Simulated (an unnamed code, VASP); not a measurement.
# Two plane-wave programs on CsI

File POSCAR:

```
CsI
1.0
    0.0000000000      3.9050812520      3.9050812520
    3.9050812520      0.0000000000      3.9050812520
    3.9050812520      3.9050812520      0.0000000000
Cs I
1 1
Direct
    0.0000000000      0.0000000000      0.0000000000
    0.5000000000      0.5000000000      0.5000000000
```

INCAR.step1

```
PREC = Accurate
ENCUT = 550
ISMEAR = 0
SIGMA = 0.1
LREAL = False
LASPH = True
NELM = 120
NBANDS = 15
GGA = PE
ALGO = Normal
EDIFF = 1E-5
LWAVE = True
LCHARG = False
GGA_COMPAT = False
```

File INCAR.step2:

```
PREC = Accurate
ENCUT = 550
EDIFF = 1E-6
ISMEAR = 0
SIGMA = 0.1
LREAL = False
LASPH = True
NELM = 120
ALGO = Normal
ISIF = 2
LWAVE = False
LCHARG = False
METAGGA = R2SCAN
LMIXTAU = True
NBANDS = 15
ISTART = 1
GGA_COMPAT = False
```

KPOINTS

```
Automatic mesh
0
Gamma
  4 4 4
```

Input for the unnamed code:

```yaml
crystal:
  lattice:
    - [0.0, 3.905081252, 3.905081252]
    - [3.905081252, 0.0, 3.905081252]
    - [3.905081252, 3.905081252, 0.0]
  atoms:
    - { symbol: Cs, position: [0.0, 0.0, 0.0] }
    - { symbol: I, position: [0.5, 0.5, 0.5] }
basis:
  ecutwfc: 500
kpoints:
  mp_grid: { grid: [4, 4, 4] }
hamiltonian:
  xc: r2scan
scf:
  occupations: { method: gaussian, width: 0.1 }
output:
  forces: true
  stress: true
  eigenvalues: true
```

Alike in both runs: task single point; functional r2SCAN; k mesh 4 × 4 × 4; occupations gaussian, width 0.1 eV; no spin polarisation.

|  | VASP | unnamed code |
| --- | --- | --- |
| version | VASP 6.6.1 | unnamed code |
| potentials or method | VASP PAW PBE potentials, release 64 (Cs_sv, I), cutoff 550 eV | scalar-relativistic, plane waves, PAW |
| valence electrons in the cell | 16 | 26 |

```tsv
	VASP	unnamed code	unnamed code less VASP
gap on the k mesh at the Fermi level (eV)	4.44	4.46	+0.015
least direct gap on the mesh (eV)	4.44	4.46	+0.015
pressure (GPa)	-0.1	-0.1	-0.02
```

VASP's potentials were made for PBE, not for r2SCAN. VASP's potentials hold 16 valence electrons a cell and the unnamed code's 26, so a difference there can come from the potentials and not from the codes.

Neither program's run includes spin-orbit coupling.

Cost of the runs:

- unnamed code: 6.3 s of wall time on 1 thread (processor not recorded), started by `dft run input.yaml --threads 1 --pin off --max-ram 1228MiB --backend cpu --events-out ev --progress --plain --runs-dir out`.

Each time is that of a single run on a host shared with other jobs, which can slow it. A run may also have computed things that aren't shown. The unnamed code was a development build. These times show the scale of the cost.
